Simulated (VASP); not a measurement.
# Si2Mo (Fmm2) in VASP: a series of runs

Si2Mo is run at these levels: PBE; tasks: single point.

Program: VASP 6.6.1. These are calculated values, not measurements. Logs are shortened: lines on timing, memory, paths and dates and some standing lists are left out, and cuts for length are marked.

## Step 1: The cell of the first run

Symmetry: Fmm2, No. 42, orthorhombic system. Conventional cell: a = 4.549 Å, b = 7.873 Å, c = 4.549 Å, α = 90.00°, β = 90.00°, γ = 90.00°. Si (site symmetry m) has 5 Mo at 2.30 to 2.95 Å and 5 Si at 2.60 to 2.64 Å within 3.0 Å. Within 3.0 Å of Mo (site symmetry mm2) lie 10 Si at 2.30 to 2.95 Å.

## Step 2: Single point, PBE (all Si atoms moved +0.375 Å, as atom 1 along Cartesian [1 -1 0])

File INCAR:

```
ALGO = Fast
EDIFF = 1E-6
ENCUT = 520
GGA = PE
ISIF = 2
ISMEAR = 0
LASPH = T
LCHARG = F
LREAL = F
LWAVE = F
NBANDS = 18
NELM = 60
PREC = Accurate
SIGMA = 0.15
```

File KPOINTS:

```
k-points
0
Gamma
  20 20 20
```

File POSCAR:

```
Si2Mo
1.0
   -1.6084236815      1.6084236815      3.9365100056
    1.6084236815     -1.6084236815      3.9365100056
    1.6084236815      1.6084236815     -3.9365100056
Si Mo
2 1
Direct
    0.2526690417      0.4175292375      0.0000000000
    0.5824707625      0.7473309583      0.0000000000
    0.0000000000      0.0000000000      0.0000000000
```

Potentials or basis: VASP PAW PBE potentials, release 64 (Si, Mo_sv).

Run with:

```bash
> cat potpaw_PBE.64/Si/POTCAR potpaw_PBE.64/Mo_sv/POTCAR > POTCAR
> mpirun -np 1 vasp_std > vasp.out
```

OUTCAR:

```text
EDIFF = 1E-6
   ENCUT = 520
   GGA = PE
   ISIF = 2
   ISMEAR = 0
   LASPH = T
   LREAL = F
   NELM = 60
   PREC = Accurate

 ion  position               nearest neighbor table
   1  0.253  0.418  0.000-   3 2.30   2 2.60   2 2.64   2 2.64   2 2.64   2 2.64   3 2.65   3 2.65
                             3 2.66   3 2.95
   2  0.582  0.747  0.000-   3 2.30   1 2.60   1 2.64   1 2.64   1 2.64   1 2.64   3 2.65   3 2.65
                             3 2.66   3 2.95
   3  0.000  0.000  0.000-   2 2.30   1 2.30   1 2.65   2 2.65   2 2.65   1 2.65   2 2.66   1 2.66
                             1 2.95   2 2.95

  LATTYP: Found a body centered tetragonal cell.
 ALAT       =     3.2168473630
 C/A-ratio  =     2.4474335033

  Lattice vectors:

 A1 = (  -1.6084236815,   1.6084236815,   3.9365100056)
 A2 = (   1.6084236815,  -1.6084236815,   3.9365100056)
 A3 = (   1.6084236815,   1.6084236815,  -3.9365100056)

Analysis of symmetry for initial positions (statically):
=====================================================================
 Subroutine PRICEL returns:
 Original cell was already a primitive cell.

 Routine SETGRP: Setting up the symmetry group for a
 body centered tetragonal supercell.

 Subroutine GETGRP returns: Found  4 space group operations
 (whereof  4 operations were pure point group operations)
 out of a pool of 16 trial point group operations.

The static configuration has the point symmetry C_2v.

Analysis of symmetry for dynamics (positions and initial velocities):
=====================================================================
 Subroutine PRICEL returns:
 Original cell was already a primitive cell.

 Routine SETGRP: Setting up the symmetry group for a
 body centered tetragonal supercell.

 Subroutine GETGRP returns: Found  4 space group operations
 (whereof  4 operations were pure point group operations)
 out of a pool of 16 trial point group operations.

The dynamic configuration has the point symmetry C_2v.

 Subroutine INISYM returns: Found  4 space group operations
 (whereof  4 operations are pure point group operations),
 and found     1 'primitive' translations

----------------------------------------------------------------------------------------

                                     Primitive cell

  volume of cell :      40.7354

  direct lattice vectors                    reciprocal lattice vectors
    -1.608423681  1.608423681  3.936510006     0.000000000  0.310863366  0.127016062
     1.608423681 -1.608423681  3.936510006     0.310863366  0.000000000  0.127016062
     1.608423681  1.608423681 -3.936510006     0.310863366  0.310863366  0.000000000

  length of vectors
     4.546445260  4.546445260  4.546445260     0.335811126  0.335811126  0.439627189

  position of ions in fractional coordinates (direct lattice)
     0.252669042  0.417529237  0.000000000
     0.582470763  0.747330958  0.000000000
     0.000000000  0.000000000  0.000000000

  ion indices of the primitive-cell ions
   primitive index   ion index
                 1           1
                 2           2
                 3           3

----------------------------------------------------------------------------------------

 KPOINTS: k-points

Automatic generation of k-mesh.
 Grid dimensions read from file:
 generate k-points for:   20   20   20

 Generating k-lattice:

  Cartesian coordinates                     Fractional coordinates (reciprocal lattice)
     0.000000000  0.015543168  0.006350803     0.050000000  0.000000000  0.000000000
     0.015543168  0.000000000  0.006350803     0.000000000  0.050000000  0.000000000
     0.015543168  0.015543168  0.000000000     0.000000000  0.000000000  0.050000000

  Length of vectors
     0.016790556  0.016790556  0.021981359

  Shift w.r.t. Gamma in fractional coordinates (k-lattice)
     0.000000000  0.000000000  0.000000000

 Subroutine IBZKPT returns following result:
 ===========================================

 Found   1166 irreducible k-points:

 Following reciprocal coordinates:
            Coordinates               Weight
  0.000000  0.000000  0.000000      1.000000
  0.050000  0.000000  0.000000      8.000000
  0.100000  0.000000  0.000000      8.000000
  0.150000  0.000000  0.000000      8.000000
  0.200000  0.000000  0.000000      8.000000
  0.250000  0.000000  0.000000      8.000000
[... 16 lines left out ...]
  0.000000  0.350000 -0.050000      8.000000
  0.350000  0.050000  0.000000      8.000000
 [... further k-points ...]
   k-points           NKPTS =   1166   k-points in BZ     NKDIM =   1166   number of bands    NBANDS=     18
   number of dos      NEDOS =    301   number of ions     NIONS =      3
   total plane-waves  NPLWV =  46656
   dimension x,y,z NGX =    36 NGY =   36 NGZ =   36
   dimension x,y,z NGXF=    72 NGYF=   72 NGZF=   72
   ions per type =               2   1
   NGX,Y,Z   is equivalent  to a cutoff of  13.16, 13.16, 13.16 a.u.
   NGXF,Y,Z  is equivalent  to a cutoff of  26.33, 26.33, 26.33 a.u.
 SYSTEM =  unknown system
   PREC   = accura    normal or accurate (medium, high low for compatibility)
   ISTART =      0    job   : 0-new  1-cont  2-samecut
   ICHARG =      2    charge: 1-file 2-atom 10-const
   ISPIN  =      1    spin polarized calculation?
   LNONCOLLINEAR =      F non collinear calculations
   LSORBIT =      F    spin-orbit coupling
   LASPH  =      T    aspherical Exc in radial PAW
   ENCUT  =  520.0 eV  38.22 Ry    6.18 a.u.   8.45  8.45  8.45*2*pi/ulx,y,z
   NELM   =     60;   NELMIN=  2; NELMDL= -5     # of ELM steps
   EDIFF  = 0.1E-05   stopping-criterion for ELM
   LREAL  =      F    real-space projection
   EDIFFG = 0.1E-04   stopping-criterion for IOM
   NSW    =      0    number of steps for IOM
   IBRION =     -1    ionic relax: 0-MD 1-quasi-New 2-CG
   NFREE  =      0    steps in history (QN), initial steepest desc. (CG)
   ISIF   =      2    stress and relaxation
   ISYM   =      2    0-nonsym 1-usesym 2-fastsym
   POTIM  = 0.5000    time-step for ionic-motion
   TEBEG  =    0.0;   TEEND  =   0.0 temperature during run
   PSTRESS=    0.0 pullay stress
   NELECT =      22.0000    total number of electrons
   NUPDOWN=      -1.0000    fix difference up-down
   EMIN   =  10.00;   EMAX   =-10.00  energy-range for DOS
   EFERMI =   0.00;   METHOD = LEGACY
   ISMEAR =     0;   SIGMA  =   0.15  broadening in eV -4-tet -1-fermi 0-gaus
   EFERMI_NEDOS =   21; number of points for ismear=-14 and -15
   IALGO  =     68    algorithm
   IMIX   =      4    mixing-type and parameters
     AMIX     =   0.40;   BMIX     =  1.00
     AMIX_MAG =   1.60;   BMIX_MAG =  1.00
  volume/ion in A,a.u.               =      13.58        91.63
  Fermi-wavevector in a.u.,A,eV,Ry     =   1.333189  2.519361 24.182889  1.777392
  Thomas-Fermi vector in A             =   2.462066
   LORBIT       =      0    0 simple, 1 ext, 2 COOP (PROOUT), +10 PAW based schemes
   GGA     = PE    functional components
   LHFCALC =     F    Hartree Fock is set to
   AEXX    =    0.0000 exact exchange contribution
   IVDW    =     0    specifies the selected vdW correction
   LEPSILON=     F    determine dielectric tensor
   LRPA    =     F    only Hartree local field effects (RPA)
 non-spin polarized calculation
 RMM-DIIS sequential band-by-band and
 Gauss-broadening in eV      SIGMA  =   0.15
  energy-cutoff  :      520.00
  volume of cell :       40.74
 maximum number of plane-waves:      1134
 NGX is ok and might be reduce to    36

 number of electron      22.0000000 magnetization

 Free energy of the ion-electron system (eV)
  ---------------------------------------------------
  ext. energy  EPLUGINS =         0.00000000
  ---------------------------------------------------
  free energy    TOTEN  =       -22.48453276 eV

  energy without entropy =      -22.48268306  energy(sigma->0) =      -22.48360791

 E-fermi :  12.0288     XC(G=0): -12.3354

 val. band max:       12.0272822444   @ k =   0.0500   0.0000   0.0000
 cond. band min:      12.0288693062   @ k =  -0.2000  -0.2000   0.2000
 fundamental gap:      0.0015870618
 Fermi energy:        12.0287740079

 k-point     1 :       0.0000    0.0000    0.0000
  band No.  band energies     occupation
      1     -48.5618      2.00000
      2     -22.7785      2.00000
      3     -22.6995      2.00000
      4     -22.6160      2.00000
      5      -1.2470      2.00000
      6       5.8012      2.00000
[... 10 lines left out ...]
     17      17.6489      0.00000
     18      18.0312      0.00000

 k-point     2 :       0.0500    0.0000    0.0000
  band No.  band energies     occupation
      1     -48.5614      2.00000
      2     -22.7780      2.00000
      3     -22.7025      2.00000
      4     -22.6187      2.00000
      5      -1.2022      2.00000
      6       5.8020      2.00000
[... 10 lines left out ...]
     17      17.7771      0.00000
     18      18.1791      0.00000

 k-point     3 :       0.1000    0.0000    0.0000
  band No.  band energies     occupation
      1     -48.5602      2.00000
      2     -22.7767      2.00000
      3     -22.7127      2.00000
      4     -22.6249      2.00000
      5      -1.0684      2.00000
      6       5.7964      2.00000
[... 10 lines left out ...]
     17      18.0201      0.00000
     18      18.6710      0.00000

 k-point     4 :       0.1500    0.0000    0.0000
  band No.  band energies     occupation
      1     -48.5582      2.00000
      2     -22.7747      2.00000
      3     -22.7321      2.00000
      4     -22.6307      2.00000
      5      -0.8482      2.00000
      6       5.7572      2.00000
[... 375 lines left out ...]
      4     -22.6393      2.00000
      5       0.3819      2.00000
      6       4.8151      2.00000
[... 10 lines left out ...]
     17      19.0816      0.00000
     18      21.0914      0.00000

 k-point    23 :       0.0000    0.3500   -0.0500
  band No.  band energies     occupation
      1     -48.5499      2.00000
      2     -22.8312      2.00000
      3     -22.7661      2.00000
      4     -22.6384      2.00000
      5       0.3858      2.00000
      6       4.8221      2.00000
[... 10 lines left out ...]
     17      19.1420      0.00000
     18      20.8126      0.00000

 k-point    24 :       0.3500    0.0500    0.0000
  band No.  band energies     occupation
      1     -48.5474      2.00000
      2     -22.8628      2.00000
      3     -22.7634      2.00000
      4     -22.6375      2.00000
      5       0.8921      2.00000
      6       4.3336      2.00000
[... 10 lines left out ...]
     17      19.2122      0.00000
     18      21.0470      0.00000

 [... further k-points ...]
[... 5 lines left out ...]
  --------------------------------------------------------------------------------------
  -------------------------------------------------------------------------------------
  Total        2.7568060      2.7568060      2.2396799     -3.0442963      0.0000000      0.0000000
  in kB      108.4287654    108.4287654     88.0895239   -119.7361361      0.0000000      0.0000000
  external PRESSURE =     101.6490182 kB  Pullay stress =       0.0000000 kB

 VOLUME and BASIS-vectors are now :
 -----------------------------------------------------------------------------
  energy-cutoff  :      520.00
  volume of cell :       40.74
      direct lattice vectors                 reciprocal lattice vectors
    -1.608423681  1.608423681  3.936510006     0.000000000  0.310863366  0.127016062
     1.608423681 -1.608423681  3.936510006     0.310863366  0.000000000  0.127016062
     1.608423681  1.608423681 -3.936510006     0.310863366  0.310863366  0.000000000

 POSITION                                       TOTAL-FORCE (eV/Angst)
 -----------------------------------------------------------------------------------
      0.26517     -0.26517      2.63824        -1.693592      1.693592     -0.907092
      0.26517     -0.26517      5.23478        -1.693592      1.693592      0.907092
      0.00000      0.00000      0.00000         3.387184     -3.387184      0.000000
 -----------------------------------------------------------------------------------
    total drift:                                0.000120     -0.000120      0.000000

  FREE ENERGIE OF THE ION-ELECTRON SYSTEM (eV)
  ---------------------------------------------------
  free  energy   TOTEN  =       -22.4845327570 eV

  energy  without entropy=      -22.4826830649  energy(sigma->0) =      -22.48360791
```

Run time: 18 min. Hardware: 1 thread of Oxide Virtual Turin-like, shared host; peak memory 0.84 GiB.

Results:

| Property | Result |
| --- | --- |
| Free energy | -22.4845 eV |
| Pressure | 10.2 GPa |
| Largest force | 4.790 eV/Å |
| Band gap on the k mesh | zero (bands 11 and 12 overlap by 0.16 eV) |

Forces in eV/Å, atoms in the order of the input:
```
Si  -1.694  1.694 -0.907
Si  -1.694  1.694  0.907
Mo   3.387 -3.387  0.000
```

Stress tensor (GPa, compression positive):
```
 10.84 -11.97   0.00
-11.97  10.84   0.00
  0.00   0.00   8.81
```

Caveat: the cell differs from its parent crystal (all Si atoms moved +0.375 Å, as atom 1 along Cartesian [1 -1 0]); the cell stands under pressure; forces of over 1 eV/Å act on the atoms, so gaps and moduli don't describe the material at rest.

## Step 3: Single point, PBE (all Si atoms moved -0.250 Å, as atom 1 along Cartesian [1 -1 0])

File INCAR:

```
ALGO = Fast
EDIFF = 1E-7
ENCUT = 520
GGA = PE
ISIF = 2
ISMEAR = 0
LASPH = T
LCHARG = F
LREAL = F
LWAVE = F
NBANDS = 18
NELM = 80
PREC = Accurate
SIGMA = 0.15
```

KPOINTS is that of step 2.

File POSCAR:

```
Si2Mo
1.0
   -1.6084236815      1.6084236815      3.9365100056
    1.6084236815     -1.6084236815      3.9365100056
    1.6084236815      1.6084236815     -3.9365100056
Si Mo
2 1
Direct
    0.3900525382      0.2801457410      0.0000000000
    0.7198542590      0.6099474618      0.0000000000
    0.0000000000      0.0000000000      0.0000000000
```

Potentials or basis: VASP PAW PBE potentials, release 64 (Si, Mo_sv).

Run with:

```bash
> cat potpaw_PBE.64/Si/POTCAR potpaw_PBE.64/Mo_sv/POTCAR > POTCAR
> mpirun -np 1 vasp_std > vasp.out
```

It took 19 min on 1 thread of Oxide Virtual Turin-like, shared host; peak memory 0.84 GiB.

Results (log left out):

* Free energy: -22.9470 eV
* Pressure: 4.5 GPa
* Largest force: 2.724 eV/Å
* Band gap on the k mesh: zero (bands 11 and 12 overlap by 0.45 eV)

Forces in eV/Å, atoms in the order of the input:
```
Si   0.963 -0.963 -0.371
Si   0.963 -0.963  0.371
Mo  -1.926  1.926  0.000
```

Stress tensor (GPa, compression positive):
```
 5.02 -5.50  0.00
-5.50  5.02  0.00
 0.00  0.00  3.58
```

Levels at points of the mesh, in eV from the Fermi level:
| k point | band 9 | band 10 | band 11 | band 12 | band 13 | band 14 |
| --- | --- | --- | --- | --- | --- | --- |
| (0.00, 0.00, 0.00) | -2.50 | -2.46 | 0.22 | 2.69 | 2.79 | 3.68 |
| (0.50, 0.00, 0.00) | -2.55 | -2.33 | -0.61 | 2.24 | 3.17 | 3.92 |
| (0.50, 0.50, 0.00) | -4.32 | -3.09 | -1.18 | 2.28 | 2.52 | 3.18 |
| (0.00, 0.00, 0.50) | -4.38 | -2.96 | -1.08 | 2.28 | 2.68 | 2.78 |
| (0.50, 0.50, 0.50) | -0.82 | -0.47 | -0.46 | -0.16 | 0.74 | 4.81 |

Caveat: the cell differs from its parent crystal (all Si atoms moved -0.250 Å, as atom 1 along Cartesian [1 -1 0]); the cell stands under pressure; forces of over 1 eV/Å act on the atoms, so gaps and moduli don't describe the material at rest.
